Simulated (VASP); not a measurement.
Here is a VASP 6.6.1 calculation.

The input POSCAR:

```
WSO
1.0
    2.9920685194      0.0000000000      0.0000000000
   -1.4960342597      2.5912073477      0.0000000000
    0.0000000000      0.0000000000     30.2124244000
W O S
1 1 1
Direct
    0.3333333333      0.6666666667      0.3030705819
    0.6666666667      0.3333333333      0.3412662996
    0.6666666667      0.3333333333      0.2493351934
```

The input INCAR.step1:

```
PREC = Accurate
ENCUT = 1100
ISMEAR = 0
SIGMA = 0.01
LREAL = F
LASPH = T
NELM = 120
LDIPOL = T
IDIPOL = 3
DIPOL = 0.5 0.5 0.298
NBANDS = 20
GGA = PE
ALGO = Normal
EDIFF = 1E-5
LWAVE = T
LCHARG = F
GGA_COMPAT = F
NELMDL = -8
```

INCAR.step2

```
PREC = Accurate
ENCUT = 1100
EDIFF = 1E-6
ISMEAR = 0
SIGMA = 0.01
LREAL = F
LASPH = T
NELM = 120
ALGO = Normal
ISIF = 2
LWAVE = F
LCHARG = F
LDIPOL = T
IDIPOL = 3
DIPOL = 0.5 0.5 0.298
METAGGA = R2SCAN
LMIXTAU = T
NBANDS = 20
ISTART = 1
GGA_COMPAT = F
```

The input KPOINTS:

```
regular mesh
0
Gamma
  12 12 1
```

Potentials or basis: VASP PAW PBE potentials, release 64 (W_sv, O_h, S).

Launch:

```bash
$ cat potpaw_PBE.64/W_sv/POTCAR potpaw_PBE.64/O_h/POTCAR potpaw_PBE.64/S/POTCAR > POTCAR
$ cp INCAR.step1 INCAR
$ mpirun -np 1 vasp_std > vasp.out
$ cp INCAR.step2 INCAR
$ mpirun -np 1 vasp_std > vasp.out
```

(1) What does it give for the largest force?

(2) What does it give for the band gap on the k mesh?

Answers

(1) 0.201 eV/Å.

(2) 1.66 eV (least direct gap 2.57 eV).

Caveat: the PAW data sets were made with another functional, which shifts forces and pressure a little; spin-orbit coupling is left out, which moves the levels of the heavy elements.

Run time: the r2SCAN single point behind this (3 atoms in its input) took 16 min on one MPI rank of Intel Xeon 6975P-C (Granite Rapids). The host was shared with other jobs.
